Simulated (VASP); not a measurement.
Input of a VASP 6.6.1 run:

INCAR

```
SYSTEM = BO
PREC = Accurate
ENCUT = 600
EDIFF = 1E-7
ISMEAR = 0
SIGMA = 0.1
LREAL = .FALSE.
LASPH = .TRUE.
NELM = 120
ALGO = Normal
ISIF = 3
LWAVE = .FALSE.
LCHARG = .FALSE.
GGA = PE
IBRION = 2
NSW = 100
EDIFFG = -0.01
GGA_COMPAT = .FALSE.
NELMIN = 4
```

The input KPOINTS:

```
Automatic mesh
0
G
  22 22 22
  0 0 0
```

File POSCAR:

```
BO
1.0
    2.4229549804      0.0000000000      0.0000000000
    0.0000000000      2.4229549804      0.0000000000
    0.0000000000      0.0000000000      2.4229549804
B O
1 1
Direct
    0.0000000000      0.0000000000      0.0000000000
    0.5000000000      0.5000000000      0.5000000000
```

Potentials or basis: VASP PAW PBE potentials, release 64 (B, O).

Command:

```bash
$ cat potpaw_PBE.64/B/POTCAR potpaw_PBE.64/O/POTCAR > POTCAR
$ mpirun -np 1 vasp_std > vasp.out
```

(1) What does it give for the band gap on the k mesh?

(2) What does it give for the space group after relaxing (to 0.1 Å)?

(3) Predict the relaxed volume.

Answers

(1) zero (an odd number of electrons rules out a gap without spin polarisation).

(2) Pm-3m (No. 221).

(3) 6.92 Å³/atom.

Caveat: an odd number of electrons without spin polarisation forces a metal; a magnetic or distorted state may lie lower.

Run time: the PBE cell relaxation behind this (2 atoms in its input) took 32 s on one MPI rank of Intel Xeon 8481C. The host was shared with other jobs.
